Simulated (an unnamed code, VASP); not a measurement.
**InP: VASP beside the unnamed code**

```
CELL_PARAMETERS angstrom
0.00000 2.95357 2.90927
2.95357 0.00000 2.90927
2.95357 2.95357 0.00000
ATOMIC_POSITIONS crystal
In 0.00000 0.00000 0.00000
P 0.75000 0.75000 0.75000
```

Change from the starting cell: strain +0.000 along x and y, -0.015 along z, atoms carried along.

Alike in both runs: task single point; functional r2SCAN; k mesh 8 × 8 × 8; occupations gaussian, width 0.05 eV; no spin polarisation.

|  | VASP | unnamed code |
| --- | --- | --- |
| version | VASP 6.6.1 | unnamed code |
| potentials or method | VASP PAW PBE potentials, release 64 (In_d, P) | scalar-relativistic, plane waves, PAW |
| plane-wave cutoff (eV) | 520 | 500 |
| valence electrons in the cell | 18 | 18 |

The unnamed code gave:

| Quantity | Value |
| --- | --- |
| gap on the k mesh at the Fermi level (eV) | 1.07 |
| least direct gap on the mesh (eV) | 1.07 |
| pressure (GPa) | 1.1 |
| traceless stress, the component that is largest in VASP (GPa) | 0.43 |

Which values does VASP return?

gap on the k mesh at the Fermi level (eV): 1.07; least direct gap on the mesh (eV): 1.07; pressure (GPa): 0.9; traceless stress, the component that is largest in VASP (GPa): 0.43.

VASP's potentials were made for PBE, not for r2SCAN.

Run times:

|  | VASP | unnamed code |
| --- | --- | --- |
| wall time | not given | 9.8 s |
| run on | 1 core | 2 threads |
| processor | Intel Xeon Platinum 8375C (Ice Lake) | Intel Xeon at 2.5 GHz (Skylake/Cascade Lake) |
| launch command | `mpirun -np 1 vasp_std > vasp.out` | `dft run input.yaml --threads 2 --pin off --max-ram 5120MiB --backend cpu --events-out ev --progress --plain --runs-dir out` |

Each run was timed once on a host shared with other jobs, which can slow it. A run may also have computed things that aren't shown. The unnamed code was a development build.
